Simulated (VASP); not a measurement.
# Si4C3: single point with HSE06

Si4C3:

```
Si C
1.0
     4.36000    0.00000    0.00000
     0.00000    4.36000    0.00000
     0.00000    0.00000    4.36000
Si C
4 3
Direct
  0.99736 0.00386 0.98748
  0.00607 0.50214 0.49751
  0.50614 0.01410 0.51301
  0.51414 0.51570 0.00378
  0.25001 0.24755 0.25846
  0.24537 0.75001 0.73732
  0.75350 0.26207 0.74993
```

- Program: VASP 6.6.1
- Task: single point
- Functional: HSE06
- Potentials or basis: VASP PAW PBE potentials, release 64 (Si, C)
- Cutoff: 520 eV
- k mesh: 2 × 2 × 2
- Occupations: fermi-dirac, width 0.01 eV
- Spin: no spin polarisation

```json
{
 "Pressure": "-6.1 GPa",
 "Largest force": "1.610 eV/Å",
 "Band gap on the k mesh": "zero (bands 14 and 15 overlap by 2.53 eV)"
}
```

Forces on the atoms (eV/Å):
```
Si   0.662 -0.157  1.144
Si  -0.432 -0.032 -0.649
Si  -0.639 -0.663 -0.897
Si  -0.888 -0.073  0.739
C    0.376  0.198 -1.553
C    0.878  0.653  1.031
C    0.042  0.074  0.185
```

Stress tensor (GPa, compression positive):
```
-7.39 -1.83 -0.26
-1.83 -5.73  1.47
-0.26  1.47 -5.05
```

Levels at points of the mesh, in eV from the Fermi level:
```
           k point  band 10  band 11  band 12  band 13  band 14  band 15  band 16  band 17  band 18  band 19
(0.00, 0.00, 0.00)    -6.11    -4.79    -4.67    -4.44    -0.71    -0.25     0.88     2.01     2.08     2.35
(0.50, 0.00, 0.00)    -7.46    -4.86    -4.59    -3.03    -2.34     0.34     0.50     2.63     3.16     3.73
(0.00, 0.50, 0.00)    -7.21    -4.95    -4.83    -3.04    -2.57     0.38     0.67     2.52     3.16     3.83
(0.00, 0.00, 0.50)    -7.08    -5.21    -5.00    -3.10    -2.78     0.52     0.71     2.44     3.18     4.01
(0.50, 0.50, 0.00)    -6.99    -4.44    -4.33    -4.15    -2.34     0.81     1.15     4.19     4.53     4.72
(0.00, 0.50, 0.50)    -7.09    -4.24    -4.14    -3.72    -2.08     0.55     0.83     4.46     4.51     4.71
(0.50, 0.00, 0.50)    -6.95    -4.31    -4.24    -3.95    -2.19     0.61     1.10     4.36     4.61     4.68
(0.50, 0.50, 0.50)    -4.12    -3.99    -3.94    -3.54     2.28     2.51     2.70     4.02     4.13     4.13
```

It took 6.9 min on 1 thread of Intel Xeon 8481C (shared host), peak memory 0.29 GiB.

Caveat: the k points lie up to 0.72 Å⁻¹ apart, too coarse for converged energies and pressures of a metal; the PAW data sets were made with another functional, which shifts forces and pressure a little.
